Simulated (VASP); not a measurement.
# As (R-3m) in VASP: a series of runs

Runs on As. Level: PBEsol. Tasks: single point, relaxation of cell and atoms.

Everything below comes from runs of VASP 6.6.1. Logs are shortened: lines on timing, memory, paths and dates and some standing lists are left out, and cuts for length are marked.

## 1. The cell of the first run

It takes space group R-3m (No. 166, trigonal). Conventional cell: a = 3.781 Å, b = 3.781 Å, c = 10.103 Å, α = 90.00°, β = 90.00°, γ = 120.00°. As (site symmetry 3m) has 6 As at 2.53 to 3.02 Å within 3.3 Å.

## 2. Single point, PBEsol

File INCAR:

```
SYSTEM = As
  ALGO = Normal
  EDIFF = 1E-6
  ENCUT = 500
  GGA = PS
  GGA_COMPAT = .FALSE.
  ISIF = 2
  ISMEAR = -1
  LASPH = .TRUE.
  LCHARG = .FALSE.
  LREAL = .FALSE.
  LWAVE = .FALSE.
  NBANDS = 12
  NELM = 120
  PREC = Accurate
  SIGMA = 0.1
```

File KPOINTS:

```
k-points
0
G
  10 10 10
  0 0 0
```

File POSCAR:

```
As
1.0
    1.8906877003      1.0915890527      3.3675533938
   -1.8906877003      1.0915890527      3.3675533938
    0.0000000000     -2.1831781054      3.3675533938
As
2
Direct
    0.7698418218      0.7698418218      0.7698418218
    0.2301581782      0.2301581782      0.2301581782
```

Potentials or basis: VASP PAW PBE potentials, release 64 (As).

Command:

```bash
$ cat potpaw_PBE.64/As/POTCAR > POTCAR
$ mpirun -np 1 vasp_std > vasp.out
```

OUTCAR:

```text
SYSTEM = As
   EDIFF = 1E-6
   ENCUT = 500
   GGA = PS
   ISIF = 2
   ISMEAR = -1
   LASPH = .TRUE.
   LREAL = .FALSE.
   NELM = 120
   PREC = Accurate

 ion  position               nearest neighbor table
   1  0.770  0.770  0.770-   2 2.53   2 2.53   2 2.53
   2  0.230  0.230  0.230-   1 2.53   1 2.53   1 2.53

  LATTYP: Found a trigonal (rhomboedric) cell.
 ALAT       =     4.0133131575
 COS(alpha) =     0.5561221276

  Lattice vectors:

 A1 = (   1.8906877003,   1.0915890527,   3.3675533938)
 A2 = (  -1.8906877003,   1.0915890527,   3.3675533938)
 A3 = (   0.0000000000,  -2.1831781054,   3.3675533938)

Analysis of symmetry for initial positions (statically):
=====================================================================
 Subroutine PRICEL returns:
 Original cell was already a primitive cell.

 Routine SETGRP: Setting up the symmetry group for a
 trigonal (rhombohedral) supercell.

 Subroutine GETGRP returns: Found 12 space group operations
 (whereof 12 operations were pure point group operations)
 out of a pool of 12 trial point group operations.

The static configuration has the point symmetry D_3d.

Analysis of symmetry for dynamics (positions and initial velocities):
=====================================================================
 Subroutine PRICEL returns:
 Original cell was already a primitive cell.

 Routine SETGRP: Setting up the symmetry group for a
 trigonal (rhombohedral) supercell.

 Subroutine GETGRP returns: Found 12 space group operations
 (whereof 12 operations were pure point group operations)
 out of a pool of 12 trial point group operations.

The dynamic configuration has the point symmetry D_3d.

 Subroutine INISYM returns: Found 12 space group operations
 (whereof 12 operations are pure point group operations),
 and found     1 'primitive' translations

----------------------------------------------------------------------------------------

                                     Primitive cell

  volume of cell :      41.7008

  direct lattice vectors                    reciprocal lattice vectors
     1.890687700  1.091589053  3.367553394     0.264454040  0.152682611  0.098983830
    -1.890687700  1.091589053  3.367553394    -0.264454040  0.152682611  0.098983830
     0.000000000 -2.183178105  3.367553394     0.000000000 -0.305365222  0.098983830

  length of vectors
     4.013313157  4.013313157  4.013313157     0.321007348  0.321007348  0.321007348

  position of ions in fractional coordinates (direct lattice)
     0.769841822  0.769841822  0.769841822
     0.230158178  0.230158178  0.230158178

  ion indices of the primitive-cell ions
   primitive index   ion index
                 1           1
                 2           2

----------------------------------------------------------------------------------------

 KPOINTS: k-points

Automatic generation of k-mesh.
 Grid dimensions read from file:
 generate k-points for:   10   10   10

 Generating k-lattice:

  Cartesian coordinates                     Fractional coordinates (reciprocal lattice)
     0.026445404  0.015268261  0.009898383     0.100000000 -0.000000000  0.000000000
    -0.026445404  0.015268261  0.009898383    -0.000000000  0.100000000  0.000000000
     0.000000000 -0.030536522  0.009898383     0.000000000  0.000000000  0.100000000

  Length of vectors
     0.032100735  0.032100735  0.032100735

  Shift w.r.t. Gamma in fractional coordinates (k-lattice)
     0.000000000  0.000000000  0.000000000

 Subroutine IBZKPT returns following result:
 ===========================================

 Found    116 irreducible k-points:

 Following reciprocal coordinates:
            Coordinates               Weight
  0.000000  0.000000  0.000000      1.000000
  0.100000  0.000000  0.000000      6.000000
  0.200000  0.000000  0.000000      6.000000
  0.300000  0.000000  0.000000      6.000000
  0.400000  0.000000  0.000000      6.000000
  0.500000  0.000000  0.000000      3.000000
[... 16 lines left out ...]
  0.300000  0.300000  0.000000      6.000000
  0.400000  0.300000  0.000000     12.000000
 [... further k-points ...]
   k-points           NKPTS =    116   k-points in BZ     NKDIM =    116   number of bands    NBANDS=     12
   number of dos      NEDOS =    301   number of ions     NIONS =      2
   total plane-waves  NPLWV =  27000
   dimension x,y,z NGX =    30 NGY =   30 NGZ =   30
   dimension x,y,z NGXF=    60 NGYF=   60 NGZF=   60
   ions per type =               2
   NGX,Y,Z   is equivalent  to a cutoff of  12.43, 12.43, 12.43 a.u.
   NGXF,Y,Z  is equivalent  to a cutoff of  24.85, 24.85, 24.85 a.u.
 SYSTEM =  As
   PREC   = accura    normal or accurate (medium, high low for compatibility)
   ISTART =      0    job   : 0-new  1-cont  2-samecut
   ICHARG =      2    charge: 1-file 2-atom 10-const
   ISPIN  =      1    spin polarized calculation?
   LNONCOLLINEAR =      F non collinear calculations
   LSORBIT =      F    spin-orbit coupling
   LASPH  =      T    aspherical Exc in radial PAW
   ENCUT  =  500.0 eV  36.75 Ry    6.06 a.u.   7.32  7.32  7.32*2*pi/ulx,y,z
   NELM   =    120;   NELMIN=  2; NELMDL= -5     # of ELM steps
   EDIFF  = 0.1E-05   stopping-criterion for ELM
   LREAL  =      F    real-space projection
   EDIFFG = 0.1E-04   stopping-criterion for IOM
   NSW    =      0    number of steps for IOM
   IBRION =     -1    ionic relax: 0-MD 1-quasi-New 2-CG
   NFREE  =      0    steps in history (QN), initial steepest desc. (CG)
   ISIF   =      2    stress and relaxation
   ISYM   =      2    0-nonsym 1-usesym 2-fastsym
   POTIM  = 0.5000    time-step for ionic-motion
   TEBEG  =    0.0;   TEEND  =   0.0 temperature during run
   PSTRESS=    0.0 pullay stress
   NELECT =      10.0000    total number of electrons
   NUPDOWN=      -1.0000    fix difference up-down
   EMIN   =  10.00;   EMAX   =-10.00  energy-range for DOS
   EFERMI =   0.00;   METHOD = LEGACY
   ISMEAR =    -1;   SIGMA  =   0.10  broadening in eV -4-tet -1-fermi 0-gaus
   EFERMI_NEDOS =   21; number of points for ismear=-14 and -15
   IALGO  =     38    algorithm
   IMIX   =      4    mixing-type and parameters
     AMIX     =   0.40;   BMIX     =  1.00
     AMIX_MAG =   1.60;   BMIX_MAG =  1.00
  volume/ion in A,a.u.               =      20.85       140.71
  Fermi-wavevector in a.u.,A,eV,Ry     =   1.017091  1.922024 14.074882  1.034475
  Thomas-Fermi vector in A             =   2.150472
   LORBIT       =      0    0 simple, 1 ext, 2 COOP (PROOUT), +10 PAW based schemes
   GGA     = PS    functional components
   LHFCALC =     F    Hartree Fock is set to
   AEXX    =    0.0000 exact exchange contribution
   IVDW    =     0    specifies the selected vdW correction
   LEPSILON=     F    determine dielectric tensor
   LRPA    =     F    only Hartree local field effects (RPA)
 non-spin polarized calculation
  energy-cutoff  :      500.00
  volume of cell :       41.70
 maximum number of plane-waves:      1076
 NGX is ok and might be reduce to    30

 number of electron      10.0000000 magnetization

 Free energy of the ion-electron system (eV)
  ---------------------------------------------------
  ext. energy  EPLUGINS =         0.00000000
  ---------------------------------------------------
  free energy    TOTEN  =       -10.22398557 eV

  energy without entropy =      -10.21785186  energy(sigma->0) =      -10.22091872

 E-fermi :   5.6494     XC(G=0): -10.2727

 val. band max:        5.6022378364   @ k =   0.4000   0.3000   0.3000
 cond. band min:       5.7193608186   @ k =   0.4000   0.1000   0.1000
 fundamental gap:      0.1171229823
 Fermi energy:         5.6493799001

 k-point     1 :       0.0000    0.0000    0.0000
  band No.  band energies     occupation
      1      -9.5226      2.00000
      2       0.0848      2.00000
      3       3.2531      2.00000
      4       3.5643      2.00000
      5       3.5643      2.00000
      6       7.7152      0.00000
      7       8.7597      0.00000
      8       8.7597      0.00000
      9      12.0909      0.00000
     10      12.0909      0.00000
     11      12.5035      0.00000
     12      14.1591      0.00000

 k-point     2 :       0.1000    0.0000    0.0000
  band No.  band energies     occupation
      1      -9.3869      2.00000
      2      -0.4767      2.00000
      3       3.2719      2.00000
      4       3.4968      2.00000
      5       3.6956      2.00000
      6       7.8057      0.00000
      7       8.4564      0.00000
      8       8.5388      0.00000
      9      11.4456      0.00000
     10      12.0312      0.00000
     11      12.0483      0.00000
     12      15.0617      0.00000

 k-point     3 :       0.2000    0.0000    0.0000
  band No.  band energies     occupation
      1      -8.9823      2.00000
      2      -1.7517      2.00000
      3       3.1738      2.00000
      4       3.3412      2.00000
      5       4.0801      2.00000
      6       7.4220      0.00000
      7       7.8319      0.00000
      8       7.9206      0.00000
      9      11.3293      0.00000
     10      12.0301      0.00000
     11      12.5812      0.00000
     12      16.9409      0.00000
[... 286 lines left out ...]
 k-point    23 :       0.3000    0.3000    0.0000
  band No.  band energies     occupation
      1      -8.0695      2.00000
      2      -2.6584      2.00000
      3       0.9758      2.00000
      4       1.9309      2.00000
      5       2.5688      2.00000
      6       7.6675      0.00000
      7       9.4185      0.00000
      8      10.3974      0.00000
      9      11.4768      0.00000
     10      14.8321      0.00000
     11      15.2514      0.00000
     12      16.7216      0.00000

 k-point    24 :       0.4000    0.3000    0.0000
  band No.  band energies     occupation
      1      -7.5171      2.00000
      2      -3.3274      2.00000
      3       0.3786      2.00000
      4       1.6448      2.00000
      5       2.1638      2.00000
      6       7.9183      0.00000
      7      10.2226      0.00000
      8      10.5348      0.00000
      9      11.1737      0.00000
     10      16.2435      0.00000
     11      16.5322      0.00000
     12      17.3898      0.00000

 [... further k-points ...]

------------------------ aborting loop because EDIFF is reached ----------------------------------------

  FORCE on cell =-STRESS in cart. coord.  units (eV):
  Direction    XX          YY          ZZ          XY          YZ          ZX
  --------------------------------------------------------------------------------------
  -------------------------------------------------------------------------------------
  Total        0.1144572      0.1144572      0.0758719     -0.0000000      0.0000000      0.0000000
  in kB        4.3975312      4.3975312      2.9150541     -0.0000000      0.0000000      0.0000000
  external PRESSURE =       3.9033722 kB  Pullay stress =       0.0000000 kB

 VOLUME and BASIS-vectors are now :
 -----------------------------------------------------------------------------
  energy-cutoff  :      500.00
  volume of cell :       41.70
      direct lattice vectors                 reciprocal lattice vectors
     1.890687700  1.091589053  3.367553394     0.264454040  0.152682611  0.098983830
    -1.890687700  1.091589053  3.367553394    -0.264454040  0.152682611  0.098983830
     0.000000000 -2.183178105  3.367553394     0.000000000 -0.305365222  0.098983830

 POSITION                                       TOTAL-FORCE (eV/Angst)
 -----------------------------------------------------------------------------------
      0.00000      0.00000      7.77745         0.000000     -0.000000     -0.057153
      0.00000      0.00000      2.32521         0.000000      0.000000      0.057153
 -----------------------------------------------------------------------------------
    total drift:                               -0.000000     -0.000000      0.000000

  FREE ENERGIE OF THE ION-ELECTRON SYSTEM (eV)
  ---------------------------------------------------
  free  energy   TOTEN  =       -10.2239855682 eV

  energy  without entropy=      -10.2178518648  energy(sigma->0) =      -10.22091872
```

Wall time 45 s (1 thread of Intel Xeon 8481C, shared host); peak memory 0.19 GiB.

What came out:

```yaml
Free_energy: -10.2240 eV
Pressure: 0.4 GPa
Largest_force: 0.057 eV/Å
Band_gap_on_the_k_mesh: zero (bands 5 and 6 overlap by 0.25 eV)
```

Forces on the atoms (eV/Å):
```
As   0.000  0.000 -0.057
As   0.000  0.000  0.057
```

Levels at points of the mesh, in eV from the Fermi level:
```csv
k point,band 1,band 2,band 3,band 4,band 5,band 6,band 7,band 8,band 9,band 10
"(0.00, 0.00, 0.00)",-15.17,-5.56,-2.40,-2.09,-2.09,2.07,3.11,3.11,6.44,6.44
"(0.50, 0.00, 0.00)",-12.32,-11.31,-2.60,-2.42,-0.36,-0.30,0.23,0.90,9.32,9.86
"(0.50, 0.50, 0.00)",-12.27,-9.55,-6.36,-4.39,-4.31,1.50,5.72,6.72,7.71,10.68
"(0.50, 0.50, 0.50)",-13.49,-10.39,-1.73,-1.73,-0.70,0.37,0.37,1.57,8.38,10.73
```

Caveat: the PAW data sets were made with another functional, which shifts forces and pressure a little.

## 3. Relaxation of cell and atoms, PBEsol

This run uses another cell than the first one, of 21.53 Å³/atom.

File INCAR:

```
ALGO     = Normal         # electronic algorithm
EDIFF    = 1E-7           # SCF threshold, eV
EDIFFG   = -0.002         # ionic threshold
ENCUT    = 500            # plane-wave cutoff, eV
GGA      = PS             # functional
GGA_COMPAT= F            
IBRION   = 2              # ionic algorithm
ISIF     = 3              # what is computed and relaxed
ISMEAR   = -1             # smearing method
LASPH    = T              # aspherical terms in the spheres
LCHARG   = F              # write CHGCAR
LREAL    = F              # projectors in reciprocal space
LWAVE    = F              # write WAVECAR
NELM     = 120            # most SCF steps
NELMIN   = 4            
NSW      = 100            # ionic steps
PREC     = Accurate       # precision mode
SIGMA    = 0.1            # smearing width, eV
```

File KPOINTS:

```
k-points
0
Gamma
  10 10 10
```

File POSCAR:

```
As
1.0
    1.8807968987      1.0858785957      3.5140619945
   -1.8807968987      1.0858785957      3.5140619945
    0.0000000000     -2.1717571915      3.5140619945
As
2
Direct
    0.7740000000      0.7740000000      0.7740000000
    0.2260000000      0.2260000000      0.2260000000
```

Potentials or basis: VASP PAW PBE potentials, release 64 (As).

Command:

```bash
$ cat potpaw_PBE.64/As/POTCAR > POTCAR
$ mpirun -np 1 vasp_std > vasp.out
```

OUTCAR:

```text
EDIFF = 1E-7
   EDIFFG = -0.002
   ENCUT = 500
   GGA = PS
   IBRION = 2
   ISIF = 3
   ISMEAR = -1
   LASPH = T
   LREAL = F
   NELM = 120
   NELMIN = 4
   NSW = 100
   PREC = Accurate

 ion  position               nearest neighbor table
   1  0.774  0.774  0.774-   2 2.51   2 2.51   2 2.51
   2  0.226  0.226  0.226-   1 2.51   1 2.51   1 2.51

  LATTYP: Found a trigonal (rhomboedric) cell.
 ALAT       =     4.1310000000
 COS(alpha) =     0.5854247172

  Lattice vectors:

 A1 = (   1.8807968987,   1.0858785957,   3.5140619945)
 A2 = (  -1.8807968987,   1.0858785957,   3.5140619945)
 A3 = (   0.0000000000,  -2.1717571915,   3.5140619945)

Analysis of symmetry for initial positions (statically):
=====================================================================
[... 370 lines left out ...]

 k-point     1 :       0.0000    0.0000    0.0000
  band No.  band energies     occupation
      1      -9.5177      2.00000
      2       0.0428      2.00000
      3       3.2416      2.00000
      4       3.5426      2.00000
      5       3.5426      2.00000
      6       7.7257      0.00000
      7       8.7392      0.00000
      8       8.7392      0.00000
      9      12.0382      0.00000
[... 265 lines left out ...]
 k-point    24 :       0.4000    0.3000   -0.0000
  band No.  band energies     occupation
      1      -7.5164      2.00000
      2      -3.3479      2.00000
      3       0.3713      2.00000
      4       1.6327      2.00000
      5       2.1314      2.00000
      6       7.9122      0.00000
      7      10.1865      0.00000
      8      10.4933      0.00000
      9      11.1199      0.00000

 [... further k-points ...]

------------------------ aborting loop because EDIFF is reached ----------------------------------------

  FORCE on cell =-STRESS in cart. coord.  units (eV):
  Direction    XX          YY          ZZ          XY          YZ          ZX
  --------------------------------------------------------------------------------------
  -------------------------------------------------------------------------------------
  Total        0.0000012      0.0000012      0.0004846      0.0000000     -0.0000000      0.0000000
  in kB        0.0000475      0.0000475      0.0185744      0.0000000     -0.0000000      0.0000000
  external PRESSURE =       0.0062232 kB  Pullay stress =       0.0000000 kB
[... 17 lines left out ...]
  FREE ENERGIE OF THE ION-ELECTRON SYSTEM (eV)
  ---------------------------------------------------
  free  energy   TOTEN  =       -10.2243760591 eV

  energy  without entropy=      -10.2182254667  energy(sigma->0) =      -10.22130076

 reached required accuracy - stopping structural energy minimisation
```

OSZICAR:

```text
N       E                     dE             d eps       ncg     rms          rms(c)
DAV:   1     0.296604367484E+02    0.29660E+02   -0.42792E+03  2088   0.899E+02
DAV:   2    -0.909104747576E+01   -0.38751E+02   -0.37729E+02  3228   0.121E+02
[... 101 lines left out ...]
  13 F= -.10224374E+02 E0= -.10221304E+02  d E =-.242298E-05
       N       E                     dE             d eps       ncg     rms          rms(c)
DAV:   1    -0.102243797404E+02   -0.61048E-05   -0.67415E-04  2111   0.152E-01    0.111E-02
DAV:   2    -0.102243776898E+02    0.20506E-05   -0.21159E-05  2162   0.349E-02    0.609E-03
DAV:   3    -0.102243760549E+02    0.16349E-05   -0.50286E-06  2372   0.131E-02    0.119E-03
DAV:   4    -0.102243760591E+02   -0.42090E-08   -0.19005E-07  1919   0.342E-03
  14 F= -.10224376E+02 E0= -.10221301E+02  d E =-.484527E-05
```

CONTCAR:

```text
As
   1.00000000000000
     1.8939898765444896    1.0934955650106899    3.3635176798678907
    -1.8939898765444896    1.0934955650106899    3.3635176798678907
    -0.0000000000000000   -2.1869911301177352    3.3635176798665505
  As
     2
Direct
     0.7695126363958825    0.7695126363958825    0.7695126363958824
     0.2304873636041176    0.2304873636041176    0.2304873636041176

  0.00000000E+00  0.00000000E+00  0.00000000E+00
  0.00000000E+00  0.00000000E+00  0.00000000E+00
```

It took 5.8 min on 1 thread of Intel Xeon 8481C, shared host; peak memory 0.2 GiB.

What came out:

- Free energy: -10.2244 eV
- Relaxed volume: 20.90 Å³/atom
- Relaxed cell: a = 4.012 Å, b = 4.012 Å, c = 4.012 Å, α = 56.34°, β = 56.34°, γ = 56.34°
- Space group after relaxing (to 0.1 Å): R-3m (No. 166)
- Energy gained by relaxing: 11.0 meV/atom
- Ionic steps: 14
- Pressure after relaxing: 0.0 GPa
- Band gap on the k mesh: zero (bands 5 and 6 overlap by 0.24 eV)

The path:
| step | energy change (eV) | largest force (eV/Å) | pressure (GPa) | volume (Å³) |
| --- | --- | --- | --- | --- |
| 1 | 0.0000 | 0.4456 | 0.71 | 43.06 |
| 2 | -0.0086 | 0.0023 | -1.52 | 43.66 |
| 3 | -0.0090 | 0.0804 | -1.13 | 43.55 |
| 4 | -0.0152 | 0.0313 | -0.52 | 42.83 |
| 5 | -0.0180 | 0.0201 | 0.27 | 42.01 |
| 6 | -0.0208 | 0.0391 | 0.05 | 41.91 |
| 7 | -0.0218 | 0.0536 | -0.15 | 41.81 |
| 8 | -0.0219 | 0.0265 | 0.30 | 41.64 |
| 9 | -0.0220 | 0.0093 | 0.10 | 41.71 |
| 10 | -0.0220 | 0.0008 | -0.01 | 41.79 |
| 11 | -0.0220 | 0.0022 | 0.01 | 41.77 |
| 12 | -0.0220 | 0.0021 | 0.00 | 41.78 |
| 13 | -0.0220 | 0.0014 | 0.00 | 41.78 |
| 14 | -0.0220 | 0.0003 | 0.00 | 41.80 |

Final structure:
```xyz
2
Lattice="1.8940 1.0935 3.3635 -1.8940 1.0935 3.3635 0.0000 -2.1870 3.3635" Properties=species:S:1:pos:R:3 pbc="T T T"
As    0.0000    0.0000    7.7648
As    0.0000    0.0000    2.3257
```

Caveat: the PAW data sets were made with another functional, which shifts forces and pressure a little.

The gap in the log of VASP goes by the Fermi energy; the results here count the filled bands.